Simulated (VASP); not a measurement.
# Ta (Fm-3m) in VASP: a series of runs

Ta is run at these levels: LDA; tasks: single point, relaxation of cell and atoms.

All numbers are computed with VASP 6.6.1; they aren't measurements. Logs are shortened: lines on timing, memory, paths and dates and some standing lists are left out, and cuts for length are marked.

### 1 The cell of the first run

Symmetry: Fm-3m, No. 225, cubic system. The conventional cell has a = 4.028 Å, b = 4.028 Å, c = 4.028 Å, α = 90.00°, β = 90.00°, γ = 90.00°. Within 3.8 Å of Ta (site symmetry m-3m) lie 12 Ta at 2.85 Å.

This isn't the form of Ta at room conditions, which is bcc.

### 2 Single point, LDA (16.34 Å³/atom)

The input, INCAR:

```
  PREC = Accurate
  ENCUT = 500
  EDIFF = 1E-6
  ISMEAR = -1
  SIGMA = 0.08
  LREAL = False
  LASPH = True
  NELM = 120
  ALGO = Normal
  ISIF = 2
  LWAVE = False
  LCHARG = False
  NBANDS = 12
  GGA_COMPAT = False
```

The input, KPOINTS:

```
Automatic mesh
0
Gamma
  17 17 17
```

The input, POSCAR:

```
Ta
1.0
    0.0000000000      2.0140091280      2.0140091280
    2.0140091280      0.0000000000      2.0140091280
    2.0140091280      2.0140091280      0.0000000000
Ta
1
Direct
    0.0000000000      0.0000000000      0.0000000000
```

Potentials or basis: VASP PAW LDA potentials, release 64 (Ta_pv).

On the command line:

```sh
cat potpaw_LDA.64/Ta_pv/POTCAR > POTCAR
mpirun -np 1 vasp_std > vasp.out
```

OUTCAR:

```text
PREC = Accurate
   ENCUT = 500
   EDIFF = 1E-6
   ISMEAR = -1
   LREAL = False
   LASPH = True
   NELM = 120
   ISIF = 2

 ion  position               nearest neighbor table
   1  0.000  0.000  0.000-

  LATTYP: Found a face centered cubic cell.
 ALAT       =     4.0280182560

  Lattice vectors:

 A1 = (   0.0000000000,   2.0140091280,   2.0140091280)
 A2 = (   2.0140091280,   0.0000000000,   2.0140091280)
 A3 = (   2.0140091280,   2.0140091280,   0.0000000000)

Analysis of symmetry for initial positions (statically):
=====================================================================
 Subroutine PRICEL returns:
 Original cell was already a primitive cell.

 Routine SETGRP: Setting up the symmetry group for a
 face centered cubic supercell.

 Subroutine GETGRP returns: Found 48 space group operations
 (whereof 48 operations were pure point group operations)
 out of a pool of 48 trial point group operations.

The static configuration has the point symmetry O_h .

Analysis of symmetry for dynamics (positions and initial velocities):
=====================================================================
 Subroutine PRICEL returns:
 Original cell was already a primitive cell.

 Routine SETGRP: Setting up the symmetry group for a
 face centered cubic supercell.

 Subroutine GETGRP returns: Found 48 space group operations
 (whereof 48 operations were pure point group operations)
 out of a pool of 48 trial point group operations.

The dynamic configuration has the point symmetry O_h .

 Subroutine INISYM returns: Found 48 space group operations
 (whereof 48 operations are pure point group operations),
 and found     1 'primitive' translations

----------------------------------------------------------------------------------------

                                     Primitive cell

  volume of cell :      16.3386

  direct lattice vectors                    reciprocal lattice vectors
     0.000000000  2.014009128  2.014009128    -0.248261040  0.248261040  0.248261040
     2.014009128  0.000000000  2.014009128     0.248261040 -0.248261040  0.248261040
     2.014009128  2.014009128  0.000000000     0.248261040  0.248261040 -0.248261040

  length of vectors
     2.848239024  2.848239024  2.848239024     0.430000734  0.430000734  0.430000734

  position of ions in fractional coordinates (direct lattice)
     0.000000000  0.000000000  0.000000000

  ion indices of the primitive-cell ions
   primitive index   ion index
                 1           1

----------------------------------------------------------------------------------------

 KPOINTS: Automatic mesh

Automatic generation of k-mesh.
 Grid dimensions read from file:
 generate k-points for:   17   17   17

 Generating k-lattice:

  Cartesian coordinates                     Fractional coordinates (reciprocal lattice)
    -0.014603591  0.014603591  0.014603591     0.058823529  0.000000000  0.000000000
     0.014603591 -0.014603591  0.014603591     0.000000000  0.058823529  0.000000000
     0.014603591  0.014603591 -0.014603591     0.000000000  0.000000000  0.058823529

  Length of vectors
     0.025294161  0.025294161  0.025294161

  Shift w.r.t. Gamma in fractional coordinates (k-lattice)
     0.000000000  0.000000000  0.000000000

 Subroutine IBZKPT returns following result:
 ===========================================

 Found    165 irreducible k-points:

 Following reciprocal coordinates:
            Coordinates               Weight
  0.000000  0.000000  0.000000      1.000000
  0.058824  0.000000  0.000000      8.000000
  0.117647  0.000000  0.000000      8.000000
  0.176471  0.000000  0.000000      8.000000
  0.235294  0.000000  0.000000      8.000000
  0.294118  0.000000  0.000000      8.000000
[... 16 lines left out ...]
 -0.176471  0.058824  0.000000     24.000000
 -0.117647  0.058824  0.000000     24.000000
 [... further k-points ...]
   k-points           NKPTS =    165   k-points in BZ     NKDIM =    165   number of bands    NBANDS=     12
   number of dos      NEDOS =    301   number of ions     NIONS =      1
   total plane-waves  NPLWV =  13824
   dimension x,y,z NGX =    24 NGY =   24 NGZ =   24
   dimension x,y,z NGXF=    48 NGYF=   48 NGZF=   48
   ions per type =               1
   NGX,Y,Z   is equivalent  to a cutoff of  14.01, 14.01, 14.01 a.u.
   NGXF,Y,Z  is equivalent  to a cutoff of  28.02, 28.02, 28.02 a.u.
 SYSTEM =  unknown system
   PREC   = accura    normal or accurate (medium, high low for compatibility)
   ISTART =      0    job   : 0-new  1-cont  2-samecut
   ICHARG =      2    charge: 1-file 2-atom 10-const
   ISPIN  =      1    spin polarized calculation?
   LNONCOLLINEAR =      F non collinear calculations
   LSORBIT =      F    spin-orbit coupling
   LASPH  =      T    aspherical Exc in radial PAW
   ENCUT  =  500.0 eV  36.75 Ry    6.06 a.u.   5.19  5.19  5.19*2*pi/ulx,y,z
   NELM   =    120;   NELMIN=  2; NELMDL= -5     # of ELM steps
   EDIFF  = 0.1E-05   stopping-criterion for ELM
   LREAL  =      F    real-space projection
   EDIFFG = 0.1E-04   stopping-criterion for IOM
   NSW    =      0    number of steps for IOM
   IBRION =     -1    ionic relax: 0-MD 1-quasi-New 2-CG
   NFREE  =      0    steps in history (QN), initial steepest desc. (CG)
   ISIF   =      2    stress and relaxation
   ISYM   =      2    0-nonsym 1-usesym 2-fastsym
   POTIM  = 0.5000    time-step for ionic-motion
   TEBEG  =    0.0;   TEEND  =   0.0 temperature during run
   PSTRESS=    0.0 pullay stress
   NELECT =      11.0000    total number of electrons
   NUPDOWN=      -1.0000    fix difference up-down
   EMIN   =  10.00;   EMAX   =-10.00  energy-range for DOS
   EFERMI =   0.00;   METHOD = LEGACY
   ISMEAR =    -1;   SIGMA  =   0.08  broadening in eV -4-tet -1-fermi 0-gaus
   EFERMI_NEDOS =   21; number of points for ismear=-14 and -15
   IALGO  =     38    algorithm
   IMIX   =      4    mixing-type and parameters
     AMIX     =   0.40;   BMIX     =  1.00
     AMIX_MAG =   1.60;   BMIX_MAG =  1.00
  volume/ion in A,a.u.               =      16.34       110.26
  Fermi-wavevector in a.u.,A,eV,Ry     =   1.434832  2.711439 28.010885  2.058742
  Thomas-Fermi vector in A             =   2.554197
   LORBIT       =      0    0 simple, 1 ext, 2 COOP (PROOUT), +10 PAW based schemes
   GGA     = CA    functional components
   LHFCALC =     F    Hartree Fock is set to
   AEXX    =    0.0000 exact exchange contribution
   IVDW    =     0    specifies the selected vdW correction
   LEPSILON=     F    determine dielectric tensor
   LRPA    =     F    only Hartree local field effects (RPA)
 non-spin polarized calculation
  energy-cutoff  :      500.00
  volume of cell :       16.34
 maximum number of plane-waves:       428
 NGX is ok and might be reduce to    24

 number of electron      11.0000001 magnetization

 Free energy of the ion-electron system (eV)
  ---------------------------------------------------
  ext. energy  EPLUGINS =         0.00000000
  ---------------------------------------------------
  free energy    TOTEN  =       -12.45700352 eV

  energy without entropy =      -12.43352993  energy(sigma->0) =      -12.44526673

 E-fermi :   6.6800     XC(G=0): -13.3005

 val. band max:        6.6728944700   @ k =   0.4118   0.2941   0.0588
 cond. band min:       6.6842845302   @ k =   0.4706   0.0000   0.0000
 fundamental gap:      0.0113900602
 Fermi energy:         6.6800353421

 k-point     1 :       0.0000    0.0000    0.0000
  band No.  band energies     occupation
      1     -26.2781      2.00000
      2     -26.2781      2.00000
      3     -26.2781      2.00000
      4      -1.9571      2.00000
      5       6.9715      0.05098
      6       6.9715      0.05098
      7       6.9715      0.05098
      8      10.5501      0.00000
      9      10.5501      0.00000
     10      19.6055      0.00000
     11      20.2247      0.00000
     12      25.0964      0.00000

 k-point     2 :       0.0588    0.0000    0.0000
  band No.  band energies     occupation
      1     -26.3393      2.00000
      2     -26.2854      2.00000
      3     -26.2854      2.00000
      4      -1.7898      2.00000
      5       6.8290      0.26889
      6       7.0511      0.01916
      7       7.0511      0.01916
      8      10.4645      0.00000
      9      10.4645      0.00000
     10      19.9536      0.00000
     11      20.2246      0.00000
     12      24.3138      0.00000

 k-point     3 :       0.1176    0.0000    0.0000
  band No.  band energies     occupation
      1     -26.5121      2.00000
      2     -26.3064      2.00000
      3     -26.3064      2.00000
      4      -1.3121      2.00000
      5       6.4735      1.85937
      6       7.2538      0.00153
      7       7.2538      0.00153
      8      10.2784      0.00000
      9      10.2784      0.00000
     10      20.2242      0.00000
     11      20.8455      0.00000
     12      23.0495      0.00000
[... 286 lines left out ...]
 k-point    23 :      -0.1765    0.0588    0.0000
  band No.  band energies     occupation
      1     -26.8761      2.00000
      2     -26.4065      2.00000
      3     -26.3332      2.00000
      4      -0.1994      2.00000
      5       5.8451      1.99994
      6       7.4804      0.00009
      7       7.6082      0.00002
      8       9.6612      0.00000
      9      10.7775      0.00000
     10      20.2215      0.00000
     11      21.1022      0.00000
     12      23.4667      0.00000

 k-point    24 :      -0.1176    0.0588    0.0000
  band No.  band energies     occupation
      1     -26.6150      2.00000
      2     -26.3618      2.00000
      3     -26.3041      2.00000
      4      -0.9575      2.00000
      5       6.2068      1.99462
      6       7.4046      0.00023
      7       7.4091      0.00022
      8       9.7985      0.00000
      9      10.5640      0.00000
     10      20.2238      0.00000
     11      21.4528      0.00000
     12      22.7494      0.00000

 [... further k-points ...]
[... 5 lines left out ...]
  --------------------------------------------------------------------------------------
  -------------------------------------------------------------------------------------
  Total        2.2024622      2.2024622      2.2024622      0.0000000      0.0000000      0.0000000
  in kB      215.9756293    215.9756293    215.9756293      0.0000000      0.0000000      0.0000000
  external PRESSURE =     215.9756293 kB  Pullay stress =       0.0000000 kB

 VOLUME and BASIS-vectors are now :
 -----------------------------------------------------------------------------
  energy-cutoff  :      500.00
  volume of cell :       16.34
      direct lattice vectors                 reciprocal lattice vectors
     0.000000000  2.014009128  2.014009128    -0.248261040  0.248261040  0.248261040
     2.014009128  0.000000000  2.014009128     0.248261040 -0.248261040  0.248261040
     2.014009128  2.014009128  0.000000000     0.248261040  0.248261040 -0.248261040

 POSITION                                       TOTAL-FORCE (eV/Angst)
 -----------------------------------------------------------------------------------
      0.00000      0.00000      0.00000        -0.000000     -0.000000     -0.000000
 -----------------------------------------------------------------------------------
    total drift:                               -0.000000      0.000000     -0.000000

  FREE ENERGIE OF THE ION-ELECTRON SYSTEM (eV)
  ---------------------------------------------------
  free  energy   TOTEN  =       -12.4570035218 eV

  energy  without entropy=      -12.4335299291  energy(sigma->0) =      -12.44526673
```

Run time: 15 s. Hardware: 1 thread of Intel Xeon (Emerald Rapids), shared host; peak memory 0.15 GiB.

What came out:

```
Free energy            : -12.4570 eV
Pressure               : 21.6 GPa
Band gap on the k mesh : zero (an odd number of electrons rules out a gap without spin polarisation)
```

Caveat: the cell stands under pressure; spin-orbit coupling is left out, which moves the levels of the heavy elements.

### 3 Relaxation of cell and atoms, LDA

This run uses another cell than the first one, of 17.25 Å³/atom.

The input, INCAR:

```
SYSTEM = Ta
PREC     = Accurate       ! precision mode
ENCUT    = 500            ! plane-wave cutoff, eV
EDIFF    = 1E-7           ! SCF threshold, eV
ISMEAR   = -1             ! smearing method
SIGMA    = 0.08           ! smearing width, eV
LREAL    = .FALSE.        ! projectors in reciprocal space
LASPH    = .TRUE.         ! aspherical terms in the spheres
NELM     = 120            ! most SCF steps
ALGO     = Normal         ! electronic algorithm
ISIF     = 3              ! what is computed and relaxed
LWAVE    = .FALSE.        ! write WAVECAR
LCHARG   = .FALSE.        ! write CHGCAR
IBRION   = 2              ! ionic algorithm
NSW      = 60             ! ionic steps
EDIFFG   = -0.005         ! ionic threshold
GGA_COMPAT= .FALSE.      
NELMIN   = 4
```

The input, KPOINTS:

```
regular mesh
0
G
  17 17 17
  0 0 0
```

The input, POSCAR:

```
Ta
1.0
    0.0000000000      2.0507433354      2.0507433354
    2.0507433354      0.0000000000      2.0507433354
    2.0507433354      2.0507433354      0.0000000000
Ta
1
Direct
    0.0000000000      0.0000000000      0.0000000000
```

Potentials or basis: VASP PAW LDA potentials, release 64 (Ta_pv).

On the command line:

```sh
cat potpaw_LDA.64/Ta_pv/POTCAR > POTCAR
mpirun -np 1 vasp_std > vasp.out
```

Wall time 49 s (1 thread of Intel Xeon 8481C, shared host); peak memory 0.16 GiB.

Results (log left out):

```
Free energy                           : -12.5507 eV
Relaxed volume                        : 17.82 Å³/atom
Relaxed cell                          : a = 2.932 Å, b = 2.932 Å, c = 2.932 Å, α = 60.00°, β = 60.00°, γ = 60.00°
Space group after relaxing (to 0.1 Å) : Fm-3m (No. 225)
Energy gained by relaxing             : 12.8 meV/atom
Ionic steps                           : 4
Pressure after relaxing               : 0.0 GPa
Band gap on the k mesh                : zero (an odd number of electrons rules out a gap without spin polarisation)
```

Step by step:
```csv
step,energy change (eV),largest force (eV/Å),pressure (GPa),volume (Å³)
1,0.0000,0.0000,7.34,17.25
2,0.0588,0.0000,-14.55,19.30
3,-0.0128,0.0000,-0.20,17.84
4,-0.0128,0.0000,-0.01,17.82
```

Final structure:
```cif
data_structure
_symmetry_space_group_name_H-M 'P 1'
_symmetry_Int_Tables_number 1
_cell_length_a 2.9319
_cell_length_b 2.9319
_cell_length_c 2.9319
_cell_angle_alpha 60.000
_cell_angle_beta 60.000
_cell_angle_gamma 60.000
_cell_volume 17.82
loop_
_atom_site_label
_atom_site_type_symbol
_atom_site_fract_x
_atom_site_fract_y
_atom_site_fract_z
_atom_site_occupancy
Ta1 Ta 0.00000 0.00000 0.00000 1
```

Levels at points of the mesh, in eV from the Fermi level:
| k point | band 3 | band 4 | band 5 | band 6 | band 7 | band 8 |
| --- | --- | --- | --- | --- | --- | --- |
| (0.00, 0.00, 0.00) | -33.27 | -8.28 | 0.36 | 0.36 | 0.36 | 3.54 |

Caveat: spin-orbit coupling is left out, which moves the levels of the heavy elements.
